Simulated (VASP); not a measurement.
# HfC (Fm-3m) in VASP: a series of runs, part 2 of 2

VASP 6.6.1.

## (3) Relaxation of cell and atoms, PBE+D3(BJ)

Input file INCAR:

```
ALGO = Normal
EDIFF = 1E-7
EDIFFG = -0.002
ENCUT = 600
GGA = PE
GGA_COMPAT = False
IBRION = 2
ISIF = 3
ISMEAR = 0
IVDW = 12
LASPH = True
LCHARG = False
LREAL = False
LWAVE = False
NELM = 120
NELMIN = 4
NSW = 100
PREC = Accurate
SIGMA = 0.1
```

Input file KPOINTS:

```
k-points
0
Gamma
  16 16 16
```

Input file POSCAR:

```
HfC
1.0
    0.0000000000      2.3100000000      2.3100000000
    2.3100000000      0.0000000000      2.3100000000
    2.3100000000      2.3100000000      0.0000000000
Hf C
1 1
Direct
    0.0000000000      0.0000000000      0.0000000000
    0.5000000000      0.5000000000      0.5000000000
```

Potentials or basis: VASP PAW PBE potentials, release 64 (Hf_pv, C).

Launch:

```sh
$ cat potpaw_PBE.64/Hf_pv/POTCAR potpaw_PBE.64/C/POTCAR > POTCAR
$ mpirun -np 1 vasp_std > vasp.out
```

OUTCAR:

```text
EDIFF = 1E-7
   EDIFFG = -0.002
   ENCUT = 600
   GGA = PE
   IBRION = 2
   ISIF = 3
   ISMEAR = 0
   IVDW = 12
   LASPH = True
   LREAL = False
   NELM = 120
   NELMIN = 4
   NSW = 100
   PREC = Accurate
 IVDW          = 12

 ion  position               nearest neighbor table
   1  0.000  0.000  0.000-   2 2.31   2 2.31   2 2.31   2 2.31   2 2.31   2 2.31
   2  0.500  0.500  0.500-   1 2.31   1 2.31   1 2.31   1 2.31   1 2.31   1 2.31

  LATTYP: Found a face centered cubic cell.
 ALAT       =     4.6200000000

  Lattice vectors:

 A1 = (   0.0000000000,   2.3100000000,   2.3100000000)
 A2 = (   2.3100000000,   0.0000000000,   2.3100000000)
 A3 = (   2.3100000000,   2.3100000000,   0.0000000000)

Analysis of symmetry for initial positions (statically):
=====================================================================
 Subroutine PRICEL returns:
 Original cell was already a primitive cell.

 Routine SETGRP: Setting up the symmetry group for a
 face centered cubic supercell.

 Subroutine GETGRP returns: Found 48 space group operations
 (whereof 48 operations were pure point group operations)
 out of a pool of 48 trial point group operations.

The static configuration has the point symmetry O_h .

Analysis of symmetry for dynamics (positions and initial velocities):
=====================================================================
 Subroutine PRICEL returns:
 Original cell was already a primitive cell.

 Routine SETGRP: Setting up the symmetry group for a
 face centered cubic supercell.

 Subroutine GETGRP returns: Found 48 space group operations
 (whereof 48 operations were pure point group operations)
 out of a pool of 48 trial point group operations.

The dynamic configuration has the point symmetry O_h .

 Subroutine INISYM returns: Found 48 space group operations
 (whereof 48 operations are pure point group operations),
 and found     1 'primitive' translations

----------------------------------------------------------------------------------------

                                     Primitive cell

  volume of cell :      24.6528

  direct lattice vectors                    reciprocal lattice vectors
     0.000000000  2.310000000  2.310000000    -0.216450216  0.216450216  0.216450216
     2.310000000  0.000000000  2.310000000     0.216450216 -0.216450216  0.216450216
     2.310000000  2.310000000  0.000000000     0.216450216  0.216450216 -0.216450216

  length of vectors
     3.266833329  3.266833329  3.266833329     0.374902772  0.374902772  0.374902772

  position of ions in fractional coordinates (direct lattice)
     0.000000000  0.000000000  0.000000000
     0.500000000  0.500000000  0.500000000

  ion indices of the primitive-cell ions
   primitive index   ion index
                 1           1
                 2           2

----------------------------------------------------------------------------------------

 KPOINTS: k-points

Automatic generation of k-mesh.
 Grid dimensions read from file:
 generate k-points for:   16   16   16

 Generating k-lattice:

  Cartesian coordinates                     Fractional coordinates (reciprocal lattice)
    -0.013528139  0.013528139  0.013528139     0.062500000  0.000000000  0.000000000
     0.013528139 -0.013528139  0.013528139     0.000000000  0.062500000  0.000000000
     0.013528139  0.013528139 -0.013528139     0.000000000  0.000000000  0.062500000

  Length of vectors
     0.023431423  0.023431423  0.023431423

  Shift w.r.t. Gamma in fractional coordinates (k-lattice)
     0.000000000  0.000000000  0.000000000

 Subroutine IBZKPT returns following result:
 ===========================================

 Found    145 irreducible k-points:

 Following reciprocal coordinates:
            Coordinates               Weight
  0.000000  0.000000  0.000000      1.000000
  0.062500  0.000000  0.000000      8.000000
  0.125000  0.000000  0.000000      8.000000
  0.187500  0.000000  0.000000      8.000000
  0.250000  0.000000  0.000000      8.000000
  0.312500  0.000000  0.000000      8.000000
[... 16 lines left out ...]
 -0.125000  0.062500  0.000000     24.000000
 -0.062500  0.062500  0.000000     12.000000
 [... further k-points ...]
   k-points           NKPTS =    145   k-points in BZ     NKDIM =    145   number of bands    NBANDS=     11
   number of dos      NEDOS =    301   number of ions     NIONS =      2
   total plane-waves  NPLWV =  21952
   dimension x,y,z NGX =    28 NGY =   28 NGZ =   28
   dimension x,y,z NGXF=    56 NGYF=   56 NGZF=   56
   ions per type =               1   1
   NGX,Y,Z   is equivalent  to a cutoff of  14.25, 14.25, 14.25 a.u.
   NGXF,Y,Z  is equivalent  to a cutoff of  28.50, 28.50, 28.50 a.u.
 SYSTEM =  unknown system
   PREC   = accura    normal or accurate (medium, high low for compatibility)
   ISTART =      0    job   : 0-new  1-cont  2-samecut
   ICHARG =      2    charge: 1-file 2-atom 10-const
   ISPIN  =      1    spin polarized calculation?
   LNONCOLLINEAR =      F non collinear calculations
   LSORBIT =      F    spin-orbit coupling
   LASPH  =      T    aspherical Exc in radial PAW
   ENCUT  =  600.0 eV  44.10 Ry    6.64 a.u.   6.52  6.52  6.52*2*pi/ulx,y,z
   NELM   =    120;   NELMIN=  4; NELMDL= -5     # of ELM steps
   EDIFF  = 0.1E-06   stopping-criterion for ELM
   LREAL  =      F    real-space projection
   EDIFFG = -.2E-02   stopping-criterion for IOM
   NSW    =    100    number of steps for IOM
   IBRION =      2    ionic relax: 0-MD 1-quasi-New 2-CG
   NFREE  =      1    steps in history (QN), initial steepest desc. (CG)
   ISIF   =      3    stress and relaxation
   ISYM   =      2    0-nonsym 1-usesym 2-fastsym
   POTIM  = 0.5000    time-step for ionic-motion
   TEBEG  =    0.0;   TEEND  =   0.0 temperature during run
   PSTRESS=    0.0 pullay stress
   NELECT =      14.0000    total number of electrons
   NUPDOWN=      -1.0000    fix difference up-down
   EMIN   =  10.00;   EMAX   =-10.00  energy-range for DOS
   EFERMI =   0.00;   METHOD = LEGACY
   ISMEAR =     0;   SIGMA  =   0.10  broadening in eV -4-tet -1-fermi 0-gaus
   EFERMI_NEDOS =   21; number of points for ismear=-14 and -15
   IALGO  =     38    algorithm
   IMIX   =      4    mixing-type and parameters
     AMIX     =   0.40;   BMIX     =  1.00
     AMIX_MAG =   1.60;   BMIX_MAG =  1.00
  volume/ion in A,a.u.               =      12.33        83.18
  Fermi-wavevector in a.u.,A,eV,Ry     =   1.355696  2.561893 25.006293  1.837911
  Thomas-Fermi vector in A             =   2.482761
   LORBIT       =      0    0 simple, 1 ext, 2 COOP (PROOUT), +10 PAW based schemes
   GGA     = PE    functional components
   LHFCALC =     F    Hartree Fock is set to
   AEXX    =    0.0000 exact exchange contribution
   IVDW    =    12    specifies the selected vdW correction
   LEPSILON=     F    determine dielectric tensor
   LRPA    =     F    only Hartree local field effects (RPA)
 conjugate gradient relaxation of ions
 non-spin polarized calculation
 Gauss-broadening in eV      SIGMA  =   0.10
  energy-cutoff  :      600.00
  volume of cell :       24.65
 maximum number of plane-waves:       869
 NGX is ok and might be reduce to    28
   NGX = 13   NGY = 13   NGZ = 13

--------------------------------------- Ionic step        1  -------------------------------------------

 number of electron      14.0000000 magnetization

 Free energy of the ion-electron system (eV)
  ---------------------------------------------------
  ext. energy  EPLUGINS =         0.00000000
  ---------------------------------------------------
  free energy    TOTEN  =       -21.04113498 eV

  energy without entropy =      -21.03896332  energy(sigma->0) =      -21.04004915

------------------------ aborting loop because EDIFF is reached ----------------------------------------

 Edisp (eV)   -0.73093

 E8    (eV) :    -0.3482
[... 71 lines left out ...]
--------------------------------------- Ionic step        3  -------------------------------------------

 number of electron      14.0000000 magnetization

 Free energy of the ion-electron system (eV)
  ---------------------------------------------------
  ext. energy  EPLUGINS =         0.00000000
  ---------------------------------------------------
  free energy    TOTEN  =       -21.03909752 eV

  energy without entropy =      -21.03692079  energy(sigma->0) =      -21.03800915

 E-fermi :   6.1028     XC(G=0): -12.3956

 val. band max:        6.0994966372   @ k =   0.1250   0.1250   0.0000
 cond. band min:       6.1034370255   @ k =   0.0625   0.0625   0.0000
 fundamental gap:      0.0039403883
 Fermi energy:         6.1028320839

 k-point     1 :       0.0000    0.0000    0.0000
  band No.  band energies     occupation
      1     -23.3372      2.00000
      2     -23.3372      2.00000
      3     -23.3372      2.00000
      4      -6.2971      2.00000
      5       7.1368      0.00000
      6       7.1368      0.00000
      7       7.1368      0.00000
      8       7.5239      0.00000
      9       7.5239      0.00000
     10       7.5239      0.00000
     11       9.5864      0.00000
[... 309 lines left out ...]
 k-point    24 :      -0.0625    0.0625    0.0000
  band No.  band energies     occupation
      1     -23.4087      2.00000
      2     -23.3567      2.00000
      3     -23.3391      2.00000
      4      -6.0289      2.00000
      5       5.7280      2.00000
      6       6.0271      1.71573
      7       6.1471      0.53083
      8       7.6891      0.00000
      9       8.3555      0.00000
     10       8.3671      0.00000
     11      10.1949      0.00000

 [... further k-points ...]

------------------------ aborting loop because EDIFF is reached ----------------------------------------

 Edisp (eV)   -0.73312

 E8    (eV) :    -0.3492
[... 25 lines left out ...]
  FREE ENERGIE OF THE ION-ELECTRON SYSTEM (eV)
  ---------------------------------------------------
  free  energy   TOTEN  =       -21.7722148493 eV

  energy  without entropy=      -21.7700381254  energy(sigma->0) =      -21.77112649

 reached required accuracy - stopping structural energy minimisation
```

OSZICAR:

```text
N       E                     dE             d eps       ncg     rms          rms(c)
DAV:   1     0.286959586301E+02    0.28696E+02   -0.84649E+03  3190   0.137E+03
DAV:   2    -0.222296879381E+02   -0.50926E+02   -0.48083E+02  4217   0.232E+02
DAV:   3    -0.241846470248E+02   -0.19550E+01   -0.19298E+01  4190   0.343E+01
[... 23 lines left out ...]
DAV:   2    -0.210393619413E+02    0.67557E-03   -0.87976E-04  3220   0.306E-01    0.272E-01
DAV:   3    -0.210391015291E+02    0.26041E-03   -0.79117E-04  3279   0.256E-01    0.172E-01
DAV:   4    -0.210391038520E+02   -0.23228E-05   -0.11556E-05  3928   0.362E-02    0.206E-01
DAV:   5    -0.210390984723E+02    0.53797E-05   -0.45201E-06  3860   0.181E-02    0.284E-02
DAV:   6    -0.210390975150E+02    0.95724E-06   -0.11313E-06  3696   0.672E-03    0.778E-03
DAV:   7    -0.210390975154E+02   -0.32583E-09   -0.25639E-08  1688   0.166E-03
   3 F= -.21772215E+02 E0= -.21771126E+02  d E =-.153232E-03
```

CONTCAR:

```text
HfC
   1.00000000000000
     0.0000000000000000    2.3078023713836084    2.3078023713836084
     2.3078023713836084   -0.0000000000000000    2.3078023713836084
     2.3078023713836084    2.3078023713836084    0.0000000000000000
  Hf              C
     1     1
Direct
     0.0000000000000000    0.0000000000000000    0.0000000000000000
     0.5000000000000000    0.5000000000000000    0.5000000000000000

  0.00000000E+00  0.00000000E+00  0.00000000E+00
  0.00000000E+00  0.00000000E+00  0.00000000E+00
```

It took 85 s on 1 thread of Intel Xeon 8481C, shared host; peak memory 0.21 GiB.

What came out:

| Item | Value |
| --- | --- |
| Free energy | -21.7722 eV |
| Relaxed volume | 12.29 Å³/atom |
| Relaxed cell | a = 3.264 Å, b = 3.264 Å, c = 3.264 Å, α = 60.00°, β = 60.00°, γ = 60.00° |
| Space group after relaxing (to 0.1 Å) | Fm-3m (No. 225) |
| Energy gained by relaxing | 0.1 meV/atom |
| Ionic steps | 3 |
| Pressure after relaxing | 0.0 GPa |
| Band gap on the k mesh | zero (bands 7 and 8 overlap by 1.44 eV) |
| Dispersion energy per atom | -0.367 eV |

The path:
| step | energy change (eV) | largest force (eV/Å) | pressure (GPa) | volume (Å³) |
| --- | --- | --- | --- | --- |
| 1 | 0.0000 | 0.0000 | -0.69 | 24.65 |
| 2 | 0.0003 | 0.0000 | 1.25 | 24.46 |
| 3 | -0.0002 | 0.0000 | 0.01 | 24.58 |

Final structure:
```
CELL_PARAMETERS angstrom
0.00000 2.30780 2.30780
2.30780 0.00000 2.30780
2.30780 2.30780 0.00000
ATOMIC_POSITIONS crystal
Hf 0.00000 0.00000 0.00000
C 0.50000 0.50000 0.50000
```

Caveat: spin-orbit coupling is left out, which moves the levels of the heavy elements.

## (4) Single point, PBE+D3(BJ)

Input file INCAR:

```
  ALGO = Normal
  EDIFF = 1E-6
  ENCUT = 600
  GGA = PE
  GGA_COMPAT = False
  ISIF = 2
  ISMEAR = 0
  IVDW = 12
  LASPH = True
  LCHARG = True
  LELF = True
  LREAL = False
  LVHAR = True
  LWAVE = False
  NBANDS = 14
  NELM = 120
  PREC = Accurate
  SIGMA = 0.1
```

KPOINTS is that of step 3.

POSCAR is that of step 3.

Launch:

```sh
$ cat potpaw_PBE.64/Hf_pv/POTCAR potpaw_PBE.64/C/POTCAR > POTCAR
$ mpirun -np 1 vasp_std > vasp.out
```

Wall time 34 s (1 thread of Intel Xeon 8481C, shared host); peak memory 0.22 GiB.

It converged, with:

```yaml
Free_energy: -21.7721 eV
Pressure: -0.7 GPa
Band_gap_on_the_k_mesh: zero (bands 7 and 8 overlap by 1.44 eV)
Dispersion_energy_per_atom: -0.365 eV
```

Levels at points of the mesh, in eV from the Fermi level:
```
           k point  band 3  band 4  band 5  band 6  band 7  band 8  band 9  band 10  band 11  band 12
(0.00, 0.00, 0.00)  -29.45  -12.39    1.03    1.03    1.03    1.42    1.42     1.42     3.47     3.47
(0.50, 0.00, 0.00)  -29.53   -8.53   -6.20   -3.03   -3.03    5.45    5.45     5.93     6.67    11.67
(0.50, 0.50, 0.00)  -29.70  -10.48   -2.55   -1.82   -0.05   -0.05    5.45     6.91     6.91     8.70
```

Caveat: spin-orbit coupling is left out, which moves the levels of the heavy elements.

## (5) Overview

```csv
task,cell,k mesh,gap on the mesh (eV),pressure (GPa)
single point,as given,6 × 6 × 6,none,-0.7
relaxation of cell and atoms,relaxed,16 × 16 × 16,none,0.0
single point,as given,16 × 16 × 16,none,-0.7
```

Alike in all rows: level PBE+D3(BJ); potentials or basis VASP PAW PBE potentials, release 64 (Hf_pv, C); no spin polarisation; cutoff (eV) 600; smearing gaussian 0.1 eV.

Caveats: some runs use coarse meshes; spin-orbit coupling is left out, which moves the levels of the heavy elements.

Total energies depend on the potentials used, so only differences within one code and one set of settings carry meaning.

The gap in the log of VASP goes by the Fermi energy; the results here count the filled bands.